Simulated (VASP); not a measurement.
Set up this calculation in VASP 6.6.1, as the native input.

| Item | Value |
| --- | --- |
| Task | single point |
| Functional | r2SCAN |
| Dispersion | rVV10 |
| Potentials or basis | VASP PAW PBE potentials, release 64 (Hf_pv, O) |
| Cutoff | 660 eV |
| k mesh | 8 × 8 × 8 |
| Occupations | gaussian, width 0.02 eV |
| Spin | no spin polarisation |
| Dipole correction | no |
| Further INCAR settings | ALGO = Normal; EDIFF = 1e-06; NBANDS = 18 |

HfO2:

```
CELL_PARAMETERS angstrom
0.00000 2.52370 2.52370
2.52370 0.00000 2.52370
2.52370 2.52370 0.00000
ATOMIC_POSITIONS crystal
Hf 0.00000 0.00000 0.00000
O 0.25000 0.25000 0.25000
O 0.75000 0.75000 0.75000
```

The input as run:

POSCAR

```
HfO2
1.0
    0.0000000000      2.5237004623      2.5237004623
    2.5237004623      0.0000000000      2.5237004623
    2.5237004623      2.5237004623      0.0000000000
Hf O
1 2
Direct
    0.0000000000      0.0000000000      0.0000000000
    0.2500000000      0.2500000000      0.2500000000
    0.7500000000      0.7500000000      0.7500000000
```

INCAR.step1

```
ALGO = Normal
EDIFF = 1E-5
ENCUT = 660
GGA = PE
GGA_COMPAT = F
ISMEAR = 0
LASPH = T
LCHARG = F
LREAL = F
LWAVE = T
NBANDS = 18
NELM = 120
PREC = Accurate
SIGMA = 0.02
```

INCAR.step2

```
ALGO = Normal
BPARAM = 11.95
CPARAM = 0.0093
EDIFF = 1E-6
ENCUT = 660
GGA_COMPAT = F
ISIF = 2
ISMEAR = 0
ISTART = 1
IVDW_NL = 2
LASPH = T
LCHARG = F
LMIXTAU = T
LREAL = F
LUSE_VDW = T
LWAVE = F
METAGGA = R2SCAN
NBANDS = 18
NELM = 120
PREC = Accurate
SIGMA = 0.02
```

KPOINTS

```
k-points
0
Gamma
  8 8 8
```

Potentials or basis: VASP PAW PBE potentials, release 64 (Hf_pv, O).

Launch:

```console
$ cat potpaw_PBE.64/Hf_pv/POTCAR potpaw_PBE.64/O/POTCAR > POTCAR
$ cp INCAR.step1 INCAR
$ mpirun -np 1 vasp_std > vasp.out
$ cp INCAR.step2 INCAR
$ mpirun -np 1 vasp_std > vasp.out
```

It gave:

The pressure is -4.0 GPa and the band gap on the k mesh is 4.30 eV.

Caveat: the cell stands under tension; the PAW data sets were made with another functional, which shifts forces and pressure a little; spin-orbit coupling is left out, which moves the levels of the heavy elements.

Run time: 2.9 min on 1 thread of Intel Xeon 8481C, on a shared host, peak memory 0.29 GiB.
